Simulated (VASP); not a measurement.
# CaMg2Sb2As (P1) in VASP: a series of runs

Runs on CaMg2Sb2As. Level: PBE. Tasks: single point.

Program: VASP 6.6.1. These are calculated values, not measurements. Logs are shortened: lines on timing, memory, paths and dates and some standing lists are left out, and cuts for length are marked.

### 1 The cell of the first run

The typed cell holds 6 atoms: a = 4.845 Å, b = 4.966 Å, c = 7.969 Å, α = 89.19°, β = 91.79°, γ = 121.48°.

### 2 Single point, PBE

INCAR reads:

```
ALGO = Normal
EDIFF = 1E-7
ENCUT = 520
GGA = PE
ISIF = 2
ISMEAR = -1
LASPH = T
LCHARG = F
LREAL = F
LWAVE = F
NBANDS = 24
NELM = 100
PREC = Accurate
SIGMA = 0.05
```

KPOINTS reads:

```
k-points
0
Gamma
  4 4 2
```

POSCAR reads:

```
CaMg2Sb2As
1.0
    4.8430390000     -0.0979730000     -0.0762260000
   -2.5063670000      4.2866850000      0.0347250000
   -0.1239900000     -0.0063630000      7.9684530000
Ca Mg Sb As
1 2 2 1
Direct
    0.0463738340      0.0335135057      0.0146878115
    0.2852057586      0.6640363303      0.6591407934
    0.7394974839      0.4376881573      0.3863698781
    0.3078450654      0.6532357921      0.2658442216
    0.6391330572      0.3098040475      0.7755115844
    0.1306650004      0.9695045831      0.4608065108
```

Potentials or basis: VASP PAW PBE potentials, release 64 (Ca_sv, Mg, Sb, As).

Launch:

```bash
cat potpaw_PBE.64/Ca_sv/POTCAR potpaw_PBE.64/Mg/POTCAR potpaw_PBE.64/Sb/POTCAR potpaw_PBE.64/As/POTCAR > POTCAR
mpirun -np 1 vasp_std > vasp.out
```

OUTCAR:

```text
EDIFF = 1E-7
   ENCUT = 520
   GGA = PE
   ISIF = 2
   ISMEAR = -1
   LASPH = T
   LREAL = F
   NELM = 100
   PREC = Accurate

 ion  position               nearest neighbor table
   1  0.046  0.034  0.015-   5 3.15   4 3.32   4 3.38   5 3.45
   2  0.285  0.664  0.659-   6 2.53   5 2.85   5 2.89   3 3.10   4 3.14   5 3.15
   3  0.739  0.438  0.386-   6 2.38   4 2.59   6 2.71   4 2.94   2 3.10   5 3.16   4 3.46
   4  0.308  0.653  0.266-   3 2.59   6 2.68   3 2.94   2 3.14   1 3.32   1 3.38   3 3.46
   5  0.639  0.310  0.776-   2 2.85   2 2.89   2 3.15   1 3.15   3 3.16   6 3.26   1 3.45
   6  0.131  0.970  0.461-   3 2.38   2 2.53   4 2.68   3 2.71   5 3.26

  LATTYP: Found a triclinic cell.
 ALAT       =     4.8446295903
 B/A-ratio  =     1.0250025558
 C/A-ratio  =     1.6450009195
 COS(alpha) =     0.0141555019
 COS(beta)  =     0.0312691804
 COS(gamma) =     0.5221318290

  Lattice vectors:

 A1 = (   4.8430390000,  -0.0979730000,  -0.0762260000)
 A2 = (   2.5063670000,  -4.2866850000,  -0.0347250000)
 A3 = (   0.1239900000,   0.0063630000,  -7.9684530000)

Analysis of symmetry for initial positions (statically):
=====================================================================
 Subroutine PRICEL returns:
 Original cell was already a primitive cell.

 Routine SETGRP: Setting up the symmetry group for a
 triclinic supercell.

 Subroutine GETGRP returns: Found  1 space group operations
 (whereof  1 operations were pure point group operations)
 out of a pool of  2 trial point group operations.

The static configuration has the point symmetry C_1 .

Analysis of symmetry for dynamics (positions and initial velocities):
=====================================================================
 Subroutine PRICEL returns:
 Original cell was already a primitive cell.

 Routine SETGRP: Setting up the symmetry group for a
 triclinic supercell.

 Subroutine GETGRP returns: Found  1 space group operations
 (whereof  1 operations were pure point group operations)
 out of a pool of  2 trial point group operations.

The dynamic configuration has the point symmetry C_1 .

 Subroutine INISYM returns: Found  1 space group operations
 (whereof  1 operations are pure point group operations),
 and found     1 'primitive' translations

----------------------------------------------------------------------------------------

                                     Primitive cell

  volume of cell :     163.4328

  direct lattice vectors                    reciprocal lattice vectors
     4.843039000 -0.097973000 -0.076226000     0.209006222  0.122175989  0.003349720
    -2.506367000  4.286685000  0.034725000     0.004779814  0.236073059  0.000262884
    -0.123990000 -0.006363000  7.968453000     0.001978518  0.000139971  0.125525771

  length of vectors
     4.844629590  4.965757712  7.969420131     0.242119379  0.236121589  0.125541441

  position of ions in fractional coordinates (direct lattice)
     0.046373834  0.033513506  0.014687812
     0.285205759  0.664036330  0.659140793
     0.739497484  0.437688157  0.386369878
     0.307845065  0.653235792  0.265844222
     0.639133057  0.309804048  0.775511584
     0.130665000  0.969504583  0.460806511

  ion indices of the primitive-cell ions
   primitive index   ion index
                 1           1
                 2           2
                 3           3
                 4           4
                 5           5
                 6           6

----------------------------------------------------------------------------------------

 KPOINTS: k-points

Automatic generation of k-mesh.
 Grid dimensions read from file:
 generate k-points for:    4    4    2

 Generating k-lattice:

  Cartesian coordinates                     Fractional coordinates (reciprocal lattice)
     0.052251555  0.030543997  0.000837430     0.250000000  0.000000000  0.000000000
     0.001194953  0.059018265  0.000065721    -0.000000000  0.250000000  0.000000000
     0.000989259  0.000069985  0.062762886     0.000000000  0.000000000  0.500000000

  Length of vectors
     0.060529845  0.059030397  0.062770720

  Shift w.r.t. Gamma in fractional coordinates (k-lattice)
     0.000000000  0.000000000  0.000000000

 Subroutine IBZKPT returns following result:
 ===========================================

 Found     20 irreducible k-points:

 Following reciprocal coordinates:
            Coordinates               Weight
  0.000000  0.000000  0.000000      1.000000
  0.250000  0.000000  0.000000      2.000000
  0.500000  0.000000  0.000000      1.000000
 -0.000000  0.250000  0.000000      2.000000
  0.250000  0.250000  0.000000      2.000000
  0.500000  0.250000  0.000000      2.000000
[... 12 lines left out ...]
  0.250000  0.500000  0.500000      2.000000
  0.500000  0.500000  0.500000      1.000000
   k-points           NKPTS =     20   k-points in BZ     NKDIM =     20   number of bands    NBANDS=     24
   number of dos      NEDOS =    301   number of ions     NIONS =      6
   total plane-waves  NPLWV =  86400
   dimension x,y,z NGX =    36 NGY =   40 NGZ =   60
   dimension x,y,z NGXF=    72 NGYF=   80 NGZF=  120
   ions per type =               1   2   2   1
   NGX,Y,Z   is equivalent  to a cutoff of  12.35, 13.39, 12.52 a.u.
   NGXF,Y,Z  is equivalent  to a cutoff of  24.71, 26.78, 25.03 a.u.
 SYSTEM =  unknown system
   PREC   = accura    normal or accurate (medium, high low for compatibility)
   ISTART =      0    job   : 0-new  1-cont  2-samecut
   ICHARG =      2    charge: 1-file 2-atom 10-const
   ISPIN  =      1    spin polarized calculation?
   LNONCOLLINEAR =      F non collinear calculations
   LSORBIT =      F    spin-orbit coupling
   LASPH  =      T    aspherical Exc in radial PAW
   ENCUT  =  520.0 eV  38.22 Ry    6.18 a.u.   9.01  9.23 14.82*2*pi/ulx,y,z
   NELM   =    100;   NELMIN=  2; NELMDL= -5     # of ELM steps
   EDIFF  = 0.1E-06   stopping-criterion for ELM
   LREAL  =      F    real-space projection
   EDIFFG = 0.1E-05   stopping-criterion for IOM
   NSW    =      0    number of steps for IOM
   IBRION =     -1    ionic relax: 0-MD 1-quasi-New 2-CG
   NFREE  =      0    steps in history (QN), initial steepest desc. (CG)
   ISIF   =      2    stress and relaxation
   ISYM   =      2    0-nonsym 1-usesym 2-fastsym
   POTIM  = 0.5000    time-step for ionic-motion
   TEBEG  =    0.0;   TEEND  =   0.0 temperature during run
   PSTRESS=    0.0 pullay stress
   NELECT =      29.0000    total number of electrons
   NUPDOWN=      -1.0000    fix difference up-down
   EMIN   =  10.00;   EMAX   =-10.00  energy-range for DOS
   EFERMI =   0.00;   METHOD = LEGACY
   ISMEAR =    -1;   SIGMA  =   0.05  broadening in eV -4-tet -1-fermi 0-gaus
   EFERMI_NEDOS =   21; number of points for ismear=-14 and -15
   IALGO  =     38    algorithm
   IMIX   =      4    mixing-type and parameters
     AMIX     =   0.40;   BMIX     =  1.00
     AMIX_MAG =   1.60;   BMIX_MAG =  1.00
  volume/ion in A,a.u.               =      27.24       183.82
  Fermi-wavevector in a.u.,A,eV,Ry     =   0.919943  1.738441 11.514554  0.846296
  Thomas-Fermi vector in A             =   2.045194
   LORBIT       =      0    0 simple, 1 ext, 2 COOP (PROOUT), +10 PAW based schemes
   GGA     = PE    functional components
   LHFCALC =     F    Hartree Fock is set to
   AEXX    =    0.0000 exact exchange contribution
   IVDW    =     0    specifies the selected vdW correction
   LEPSILON=     F    determine dielectric tensor
   LRPA    =     F    only Hartree local field effects (RPA)
 non-spin polarized calculation
  energy-cutoff  :      520.00
  volume of cell :      163.43
 maximum number of plane-waves:      4424
   NGX = 19   NGY = 19   NGZ = 29

 number of electron      29.0000000 magnetization

 Free energy of the ion-electron system (eV)
  ---------------------------------------------------
  ext. energy  EPLUGINS =         0.00000000
  ---------------------------------------------------
  free energy    TOTEN  =       -19.17702527 eV

  energy without entropy =      -19.15956164  energy(sigma->0) =      -19.16829346

 E-fermi :   4.6290     XC(G=0):  -8.8958

 val. band max:        4.6227776153   @ k =   0.5000   0.5000   0.5000
 cond. band min:       4.6570713689   @ k =  -0.2500   0.2500   0.5000
 fundamental gap:      0.0342937536
 Fermi energy:         4.6290443817

 k-point     1 :       0.0000    0.0000    0.0000
  band No.  band energies     occupation
      1     -37.4218      2.00000
      2     -18.4433      2.00000
      3     -18.4156      2.00000
      4     -18.3811      2.00000
      5      -7.7325      2.00000
      6      -4.7447      2.00000
[... 16 lines left out ...]
     23       7.3966      0.00000
     24       8.4639      0.00000

 k-point     2 :       0.2500    0.0000    0.0000
  band No.  band energies     occupation
      1     -37.4216      2.00000
      2     -18.4469      2.00000
      3     -18.4155      2.00000
      4     -18.3839      2.00000
      5      -7.4868      2.00000
      6      -4.5546      2.00000
[... 16 lines left out ...]
     23       8.1873      0.00000
     24       8.4525      0.00000

 k-point     3 :       0.5000    0.0000    0.0000
  band No.  band energies     occupation
      1     -37.4213      2.00000
      2     -18.4509      2.00000
      3     -18.4151      2.00000
      4     -18.3866      2.00000
      5      -7.1863      2.00000
      6      -4.3535      2.00000
[... 16 lines left out ...]
     23       8.5246      0.00000
     24       9.1206      0.00000
[... 406 lines left out ...]
 k-point    19 :       0.2500    0.5000    0.5000
  band No.  band energies     occupation
      1     -37.4214      2.00000
      2     -18.4475      2.00000
      3     -18.4154      2.00000
      4     -18.3882      2.00000
      5      -7.0722      2.00000
      6      -4.7627      2.00000
[... 16 lines left out ...]
     23       8.1469      0.00000
     24       8.3899      0.00000

 k-point    20 :       0.5000    0.5000    0.5000
  band No.  band energies     occupation
      1     -37.4214      2.00000
      2     -18.4445      2.00000
      3     -18.4142      2.00000
      4     -18.3921      2.00000
      5      -7.0485      2.00000
      6      -4.8669      2.00000
[... 16 lines left out ...]
     23       8.3863      0.00000
     24       8.5008      0.00000

------------------------ aborting loop because EDIFF is reached ----------------------------------------

  FORCE on cell =-STRESS in cart. coord.  units (eV):
  Direction    XX          YY          ZZ          XY          YZ          ZX
  --------------------------------------------------------------------------------------
  -------------------------------------------------------------------------------------
  Total        2.6218090      6.4952121      1.5755746      1.8129212      0.1086115      0.9433813
  in kB       25.7023270     63.6743823     15.4457987     17.7725741      1.0647485      9.2482314
  external PRESSURE =      34.9408360 kB  Pullay stress =       0.0000000 kB

 VOLUME and BASIS-vectors are now :
 -----------------------------------------------------------------------------
  energy-cutoff  :      520.00
  volume of cell :      163.43
      direct lattice vectors                 reciprocal lattice vectors
     4.843039000 -0.097973000 -0.076226000     0.209006222  0.122175989  0.003349720
    -2.506367000  4.286685000  0.034725000     0.004779814  0.236073059  0.000262884
    -0.123990000 -0.006363000  7.968453000     0.001978518  0.000139971  0.125525771

 POSITION                                       TOTAL-FORCE (eV/Angst)
 -----------------------------------------------------------------------------------
      0.13877      0.13902      0.11467        -0.339947     -0.268226      0.118534
     -0.36478      2.81438      5.25365         0.882401     -0.506923      0.702952
      2.43650      1.80132      3.03760        -1.648426     -2.355340      0.224628
     -0.17930      2.76836      2.11759         0.969189      0.431760     -1.193530
      2.22271      1.26048      6.14167         0.089035      0.301455      0.609864
     -1.85425      4.14023      3.69562         0.047749      2.397275     -0.462448
 -----------------------------------------------------------------------------------
    total drift:                                0.000272     -0.000618     -0.000689

  FREE ENERGIE OF THE ION-ELECTRON SYSTEM (eV)
  ---------------------------------------------------
  free  energy   TOTEN  =       -19.1770252741 eV

  energy  without entropy=      -19.1595616393  energy(sigma->0) =      -19.16829346
```

It took 64 s on 1 thread of Intel Xeon 6975P-C (Granite Rapids), shared host; peak memory 0.33 GiB.

Results:

```
Free energy            : -19.1770 eV
Pressure               : 3.5 GPa
Largest force          : 2.884 eV/Å
Band gap on the k mesh : zero (an odd number of electrons rules out a gap without spin polarisation)
```

Forces in eV/Å, atoms in the order of the input:
```
Ca  -0.340 -0.268  0.119
Mg   0.882 -0.507  0.703
Mg  -1.648 -2.355  0.225
Sb   0.969  0.432 -1.194
Sb   0.089  0.301  0.610
As   0.048  2.397 -0.462
```

Stress tensor (GPa, compression positive):
```
2.57 1.78 0.92
1.78 6.37 0.11
0.92 0.11 1.54
```

Caveat: the k points lie up to 0.39 Å⁻¹ apart, too coarse for converged energies and pressures of a metal; spin-orbit coupling is left out, which moves the levels of the heavy elements; an odd number of electrons without spin polarisation forces a metal; a magnetic or distorted state may lie lower.

(Part 1 of 2 ends here.)

The gap in the log of VASP goes by the Fermi energy; the results here count the filled bands.